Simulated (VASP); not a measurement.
# Hf (Im-3m) in VASP: further runs

Runs on Hf. Level: PBEsol. Tasks: relaxation of cell and atoms, single point.

Program: VASP 6.6.1. These are calculated values, not measurements. Logs are shortened: lines on timing, memory, paths and dates and some standing lists are left out, and cuts for length are marked.

## Step 1: The cell of the first run

The structure is cubic, space group Im-3m (No. 229). The conventional cell has a = 3.186 Å, b = 3.186 Å, c = 3.186 Å, α = 90.00°, β = 90.00°, γ = 90.00°. Hf (site symmetry m-3m) has 14 Hf at 2.76 to 3.19 Å within 3.6 Å.

This isn't the form of Hf at room conditions, which is hcp.

## Step 2: Relaxation of cell and atoms, PBEsol, target pressure 60 GPa, at which the enthalpy is minimised

INCAR

```
  PREC = Accurate
  ENCUT = 500
  EDIFF = 1E-7
  ISMEAR = 0
  SIGMA = 0.05
  LREAL = F
  LASPH = T
  NELM = 120
  ALGO = Normal
  ISIF = 3
  LWAVE = F
  LCHARG = F
  GGA = PS
  IBRION = 2
  NSW = 80
  EDIFFG = -0.01
  PSTRESS = 600.0
  GGA_COMPAT = F
  NELMIN = 4
```

KPOINTS

```
regular mesh
0
Gamma
  18 18 18
```

POSCAR

```
Hf
1.0
   -1.5929614518      1.5929614518      1.5929614518
    1.5929614518     -1.5929614518      1.5929614518
    1.5929614518      1.5929614518     -1.5929614518
Hf
1
Direct
    0.0000000000      0.0000000000      0.0000000000
```

Potentials or basis: VASP PAW PBE potentials, release 64 (Hf_pv).

On the command line:

```sh
$ cat potpaw_PBE.64/Hf_pv/POTCAR > POTCAR
$ mpirun -np 1 vasp_std > vasp.out
```

OUTCAR:

```text
PREC = Accurate
   ENCUT = 500
   EDIFF = 1E-7
   ISMEAR = 0
   LREAL = F
   LASPH = T
   NELM = 120
   ISIF = 3
   GGA = PS
   IBRION = 2
   NSW = 80
   EDIFFG = -0.01
   PSTRESS = 600.0
   NELMIN = 4

 ion  position               nearest neighbor table
   1  0.000  0.000  0.000-

  LATTYP: Found a body centered cubic cell.
 ALAT       =     3.1859229036

  Lattice vectors:

 A1 = (  -1.5929614518,   1.5929614518,   1.5929614518)
 A2 = (   1.5929614518,  -1.5929614518,   1.5929614518)
 A3 = (   1.5929614518,   1.5929614518,  -1.5929614518)

Analysis of symmetry for initial positions (statically):
=====================================================================
 Subroutine PRICEL returns:
 Original cell was already a primitive cell.

 Routine SETGRP: Setting up the symmetry group for a
 body centered cubic supercell.

 Subroutine GETGRP returns: Found 48 space group operations
 (whereof 48 operations were pure point group operations)
 out of a pool of 48 trial point group operations.

The static configuration has the point symmetry O_h .

Analysis of symmetry for dynamics (positions and initial velocities):
=====================================================================
 Subroutine PRICEL returns:
 Original cell was already a primitive cell.

 Routine SETGRP: Setting up the symmetry group for a
 body centered cubic supercell.

 Subroutine GETGRP returns: Found 48 space group operations
 (whereof 48 operations were pure point group operations)
 out of a pool of 48 trial point group operations.

The dynamic configuration has the point symmetry O_h .

 Subroutine INISYM returns: Found 48 space group operations
 (whereof 48 operations are pure point group operations),
 and found     1 'primitive' translations

----------------------------------------------------------------------------------------

                                     Primitive cell

  volume of cell :      16.1687

  direct lattice vectors                    reciprocal lattice vectors
    -1.592961452  1.592961452  1.592961452     0.000000000  0.313880791  0.313880791
     1.592961452 -1.592961452  1.592961452     0.313880791  0.000000000  0.313880791
     1.592961452  1.592961452 -1.592961452     0.313880791  0.313880791  0.000000000

  length of vectors
     2.759090169  2.759090169  2.759090169     0.443894471  0.443894471  0.443894471

  position of ions in fractional coordinates (direct lattice)
     0.000000000  0.000000000  0.000000000

  ion indices of the primitive-cell ions
   primitive index   ion index
                 1           1

----------------------------------------------------------------------------------------

 KPOINTS: regular mesh

Automatic generation of k-mesh.
 Grid dimensions read from file:
 generate k-points for:   18   18   18

 Generating k-lattice:

  Cartesian coordinates                     Fractional coordinates (reciprocal lattice)
     0.000000000  0.017437822  0.017437822     0.055555556  0.000000000  0.000000000
     0.017437822  0.000000000  0.017437822     0.000000000  0.055555556  0.000000000
     0.017437822  0.017437822  0.000000000     0.000000000  0.000000000  0.055555556

  Length of vectors
     0.024660804  0.024660804  0.024660804

  Shift w.r.t. Gamma in fractional coordinates (k-lattice)
     0.000000000  0.000000000  0.000000000

 Subroutine IBZKPT returns following result:
 ===========================================

 Found    195 irreducible k-points:

 Following reciprocal coordinates:
            Coordinates               Weight
  0.000000  0.000000  0.000000      1.000000
  0.055556  0.000000  0.000000     12.000000
  0.111111  0.000000  0.000000     12.000000
  0.166667  0.000000  0.000000     12.000000
  0.222222  0.000000  0.000000     12.000000
  0.277778  0.000000  0.000000     12.000000
[... 16 lines left out ...]
  0.333333  0.111111 -0.000000     48.000000
  0.388889  0.111111 -0.000000     48.000000
 [... further k-points ...]
   k-points           NKPTS =    195   k-points in BZ     NKDIM =    195   number of bands    NBANDS=      9
   number of dos      NEDOS =    301   number of ions     NIONS =      1
   total plane-waves  NPLWV =   8000
   dimension x,y,z NGX =    20 NGY =   20 NGZ =   20
   dimension x,y,z NGXF=    40 NGYF=   40 NGZF=   40
   ions per type =               1
   NGX,Y,Z   is equivalent  to a cutoff of  12.05, 12.05, 12.05 a.u.
   NGXF,Y,Z  is equivalent  to a cutoff of  24.10, 24.10, 24.10 a.u.
 SYSTEM =  unknown system
   PREC   = accura    normal or accurate (medium, high low for compatibility)
   ISTART =      0    job   : 0-new  1-cont  2-samecut
   ICHARG =      2    charge: 1-file 2-atom 10-const
   ISPIN  =      1    spin polarized calculation?
   LNONCOLLINEAR =      F non collinear calculations
   LSORBIT =      F    spin-orbit coupling
   LASPH  =      T    aspherical Exc in radial PAW
   ENCUT  =  500.0 eV  36.75 Ry    6.06 a.u.   5.03  5.03  5.03*2*pi/ulx,y,z
   NELM   =    120;   NELMIN=  4; NELMDL= -5     # of ELM steps
   EDIFF  = 0.1E-06   stopping-criterion for ELM
   LREAL  =      F    real-space projection
   EDIFFG = -.1E-01   stopping-criterion for IOM
   NSW    =     80    number of steps for IOM
   IBRION =      2    ionic relax: 0-MD 1-quasi-New 2-CG
   NFREE  =      1    steps in history (QN), initial steepest desc. (CG)
   ISIF   =      3    stress and relaxation
   ISYM   =      2    0-nonsym 1-usesym 2-fastsym
   POTIM  = 0.5000    time-step for ionic-motion
   TEBEG  =    0.0;   TEEND  =   0.0 temperature during run
   PSTRESS=  600.0 pullay stress
   NELECT =      10.0000    total number of electrons
   NUPDOWN=      -1.0000    fix difference up-down
   EMIN   =  10.00;   EMAX   =-10.00  energy-range for DOS
   EFERMI =   0.00;   METHOD = LEGACY
   ISMEAR =     0;   SIGMA  =   0.05  broadening in eV -4-tet -1-fermi 0-gaus
   EFERMI_NEDOS =   21; number of points for ismear=-14 and -15
   IALGO  =     38    algorithm
   IMIX   =      4    mixing-type and parameters
     AMIX     =   0.40;   BMIX     =  1.00
     AMIX_MAG =   1.60;   BMIX_MAG =  1.00
  volume/ion in A,a.u.               =      16.17       109.11
  Fermi-wavevector in a.u.,A,eV,Ry     =   1.394814  2.635816 26.470210  1.945506
  Thomas-Fermi vector in A             =   2.518326
   LORBIT       =      0    0 simple, 1 ext, 2 COOP (PROOUT), +10 PAW based schemes
   GGA     = PS    functional components
   LHFCALC =     F    Hartree Fock is set to
   AEXX    =    0.0000 exact exchange contribution
   IVDW    =     0    specifies the selected vdW correction
   LEPSILON=     F    determine dielectric tensor
   LRPA    =     F    only Hartree local field effects (RPA)
 conjugate gradient relaxation of ions
 non-spin polarized calculation
 Gauss-broadening in eV      SIGMA  =   0.05
  energy-cutoff  :      500.00
  volume of cell :       16.17
 maximum number of plane-waves:       426
   NGX =  9   NGY =  9   NGZ =  9

--------------------------------------- Ionic step        1  -------------------------------------------

 number of electron      10.0000000 magnetization

 number of electron       9.9999997 magnetization

 Free energy of the ion-electron system (eV)
  ---------------------------------------------------
  ext. energy  EPLUGINS =         0.00000000
  ---------------------------------------------------
  free energy    TOTEN  =        -9.75687531 eV

  energy without entropy =       -9.75597426  energy(sigma->0) =       -9.75642479

------------------------ aborting loop because EDIFF is reached ----------------------------------------

  FORCE on cell =-STRESS in cart. coord.  units (eV):
  Direction    XX          YY          ZZ          XY          YZ          ZX
  --------------------------------------------------------------------------------------
  -------------------------------------------------------------------------------------
  Total        4.5195959      4.5195959      4.5195959     -0.0000000     -0.0000000      0.0000000
  in kB      447.8518779    447.8518779    447.8518779     -0.0000000     -0.0000000      0.0000000
  external PRESSURE =    -152.1481221 kB  Pullay stress =     600.0000000 kB
[... 96 lines left out ...]
  enthalpy is  TOTEN    =        -3.7437401809 eV   P V=        5.7508995754

--------------------------------------- Ionic step        4  -------------------------------------------

 number of electron      10.0000003 magnetization

 Free energy of the ion-electron system (eV)
  ---------------------------------------------------
  ext. energy  EPLUGINS =         0.00000000
  ---------------------------------------------------
  free energy    TOTEN  =        -9.47935725 eV

  energy without entropy =       -9.47833036  energy(sigma->0) =       -9.47884381

 E-fermi :   7.2834     XC(G=0): -13.2490

 val. band max:        7.2724313840   @ k =  -0.3889  -0.3889   0.0556
 cond. band min:       7.2994147140   @ k =   0.2222   0.1667   0.0000
 fundamental gap:      0.0269833300
 Fermi energy:         7.2833638587

 k-point     1 :       0.0000    0.0000    0.0000
  band No.  band energies     occupation
      1     -21.0086      2.00000
      2     -21.0086      2.00000
      3     -21.0086      2.00000
      4      -0.7144      2.00000
      5       8.9530      0.00000
      6       8.9530      0.00000
      7       8.9530      0.00000
      8      12.9871      0.00000
      9      12.9871      0.00000
[... 265 lines left out ...]
 k-point    24 :       0.3889    0.1111   -0.0000
  band No.  band energies     occupation
      1     -23.4934      2.00000
      2     -21.9051      2.00000
      3     -21.1679      2.00000
      4       3.0696      2.00000
      5       6.0161      2.00000
      6       9.4635      0.00000
      7      12.8910      0.00000
      8      14.8121      0.00000
      9      18.7168      0.00000

 [... further k-points ...]

------------------------ aborting loop because EDIFF is reached ----------------------------------------

  FORCE on cell =-STRESS in cart. coord.  units (eV):
  Direction    XX          YY          ZZ          XY          YZ          ZX
  --------------------------------------------------------------------------------------
  -------------------------------------------------------------------------------------
  Total        5.7302935      5.7302935      5.7302935      0.0000000     -0.0000000      0.0000000
  in kB      599.4552170    599.4552170    599.4552170      0.0000000     -0.0000000      0.0000000
  external PRESSURE =      -0.5447830 kB  Pullay stress =     600.0000000 kB
[... 16 lines left out ...]
  FREE ENERGIE OF THE ION-ELECTRON SYSTEM (eV)
  ---------------------------------------------------
  free  energy   TOTEN  =        -9.4793572487 eV

  energy  without entropy=       -9.4783303622  energy(sigma->0) =       -9.47884381

  enthalpy is  TOTEN    =        -3.7438560851 eV   P V=        5.7355011636

 reached required accuracy - stopping structural energy minimisation
```

Run time: 44 s. Hardware: 1 thread of Intel Xeon 8481C, shared host; peak memory 0.16 GiB.

What came out:

- Free energy: -9.4794 eV
- Relaxed volume: 15.32 Å³/atom
- Relaxed cell: a = 2.710 Å, b = 2.710 Å, c = 2.710 Å, α = 109.47°, β = 109.47°, γ = 109.47°
- Space group after relaxing (to 0.1 Å): Im-3m (No. 229)
- Energy change on relaxing (the run minimises the enthalpy): +277.5 meV/atom
- Ionic steps: 4
- Pressure after relaxing: 59.9 GPa
- Band gap on the k mesh: zero (bands 5 and 6 overlap by 2.82 eV)

Step by step:
| step | energy change (eV) | largest force (eV/Å) | pressure (GPa) | volume (Å³) |
| --- | --- | --- | --- | --- |
| 1 | 0.0000 | 0.0000 | 44.79 | 16.17 |
| 2 | 1.6539 | 0.0000 | 125.13 | 12.84 |
| 3 | 0.2622 | 0.0000 | 59.15 | 15.36 |
| 4 | 0.2775 | 0.0000 | 59.95 | 15.32 |

Final structure:
```yaml
crystal:
  lattice:
    - [-1.56443, 1.56443, 1.56443]
    - [1.56443, -1.56443, 1.56443]
    - [1.56443, 1.56443, -1.56443]
  atoms:
    - { symbol: Hf, position: [0.00000, 0.00000, 0.00000] }
```

Caveat: the cell is relaxed towards a set pressure, so the run minimises the enthalpy, not the energy; the PAW data sets were made with another functional, which shifts forces and pressure a little; spin-orbit coupling is left out, which moves the levels of the heavy elements.

## Step 3: Single point, PBEsol

This run uses another cell than the first one, of 17.30 Å³/atom.

INCAR

```
SYSTEM = Hf
ALGO = Normal ; EDIFF = 1E-6
ENCUT = 500 ; GGA = PS
GGA_COMPAT = .FALSE. ; ISIF = 2
ISMEAR = 0 ; LASPH = .TRUE.
LCHARG = .FALSE. ; LREAL = .FALSE.
LWAVE = .FALSE. ; NBANDS = 11
NELM = 120 ; PREC = Accurate
SIGMA = 0.05
```

KPOINTS

```
k-points
0
G
  18 18 18
  0 0 0
```

POSCAR

```
Hf
1.0
   -1.6293310962      1.6293310962      1.6293310962
    1.6293310962     -1.6293310962      1.6293310962
    1.6293310962      1.6293310962     -1.6293310962
Hf
1
Direct
    0.0000000000      0.0000000000      0.0000000000
```

Potentials or basis: VASP PAW PBE potentials, release 64 (Hf_pv).

On the command line:

```sh
$ cat potpaw_PBE.64/Hf_pv/POTCAR > POTCAR
$ mpirun -np 1 vasp_std > vasp.out
```

Run time: 23 s. Hardware: 1 thread of Intel Xeon 8481C, shared host; peak memory 0.17 GiB.

The run converged. Its results:

| Item | Value |
| --- | --- |
| Free energy | -10.0180 eV |
| Pressure | 29.9 GPa |
| Band gap on the k mesh | zero (bands 5 and 6 overlap by 2.62 eV) |

Levels at points of the mesh, in eV from the Fermi level:
| k point | band 1 | band 2 | band 3 | band 4 | band 5 | band 6 | band 7 | band 8 | band 9 | band 10 |
| --- | --- | --- | --- | --- | --- | --- | --- | --- | --- | --- |
| (0.00, 0.00, 0.00) | -28.79 | -28.79 | -28.79 | -7.79 | 1.64 | 1.64 | 1.64 | 5.24 | 5.24 | 14.60 |
| (0.50, 0.00, 0.00) | -30.64 | -29.36 | -28.81 | -4.30 | -1.10 | 2.46 | 5.28 | 6.56 | 10.16 | 11.78 |
| (0.50, 0.50, 0.50) | -30.04 | -30.04 | -30.04 | -3.91 | -3.91 | 8.91 | 8.91 | 8.91 | 9.66 | 9.66 |

Caveat: the cell stands under pressure; the PAW data sets were made with another functional, which shifts forces and pressure a little; spin-orbit coupling is left out, which moves the levels of the heavy elements.

## Step 4: Single point, PBEsol

This run uses another cell than the first one, of 21.26 Å³/atom.

INCAR

```
SYSTEM = Hf
PREC = Accurate
ENCUT = 500
EDIFF = 1E-6
ISMEAR = 0
SIGMA = 0.05
LREAL = .FALSE.
LASPH = .TRUE.
NELM = 120
ALGO = Normal
ISIF = 2
LWAVE = .FALSE.
LCHARG = .TRUE.
GGA = PS
LELF = .TRUE.
LVHAR = .TRUE.
NBANDS = 11
GGA_COMPAT = .FALSE.
```

KPOINTS

```
regular mesh
0
G
  18 18 18
  0 0 0
```

POSCAR

```
Hf
1.0
   -1.7452668798      1.7452668798      1.7452668798
    1.7452668798     -1.7452668798      1.7452668798
    1.7452668798      1.7452668798     -1.7452668798
Hf
1
Direct
    0.0000000000      0.0000000000      0.0000000000
```

On the command line:

```sh
$ cat potpaw_PBE.64/Hf_pv/POTCAR > POTCAR
$ mpirun -np 1 vasp_std > vasp.out
```

It took 23 s on 1 thread of Intel Xeon (Emerald Rapids), shared host; peak memory 0.17 GiB.

Results (log left out):

* Free energy: -10.3345 eV
* Pressure: -0.3 GPa
* Band gap on the k mesh: zero (bands 5 and 6 overlap by 2.24 eV)

Levels at points of the mesh, in eV from the Fermi level:
| k point | band 2 | band 3 | band 4 | band 5 | band 6 | band 7 | band 8 | band 9 |
| --- | --- | --- | --- | --- | --- | --- | --- | --- |
| (0.00, 0.00, 0.00) | -29.58 | -29.58 | -7.21 | 1.55 | 1.55 | 1.55 | 4.49 | 4.49 |
| (0.50, 0.00, 0.00) | -29.90 | -29.59 | -3.54 | -0.60 | 1.29 | 4.34 | 5.40 | 8.08 |
| (0.50, 0.50, 0.50) | -30.26 | -30.26 | -2.79 | -2.79 | 7.18 | 7.18 | 7.18 | 7.64 |

Caveat: the PAW data sets were made with another functional, which shifts forces and pressure a little; spin-orbit coupling is left out, which moves the levels of the heavy elements.

## Step 5: Overview

```tsv
task	cell	gap on the mesh (eV)	pressure (GPa)
relaxation of cell and atoms	relaxed to 60 GPa from a = 2.759 Å, angles 109.5°, 1 atom	none	59.9
single point	a = 2.822 Å, angles 109.5°, 1 atom	none	29.9
single point	a = 3.023 Å, angles 109.5°, 1 atom	none	-0.3
```

Alike in all rows: level PBEsol; potentials or basis VASP PAW PBE potentials, release 64 (Hf_pv); no spin polarisation; k mesh 18 × 18 × 18; cutoff (eV) 500; smearing gaussian 0.05 eV.

Caveats: the PAW data sets were made with another functional, which shifts forces and pressure a little; spin-orbit coupling is left out, which moves the levels of the heavy elements; the cell is relaxed towards a set pressure, so the run minimises the enthalpy, not the energy (at least some runs); the cell stands under pressure (at least some runs).

Absolute energies hang on the potentials; compare differences alone.

The gap in the log of VASP goes by the Fermi energy; the results here count the filled bands.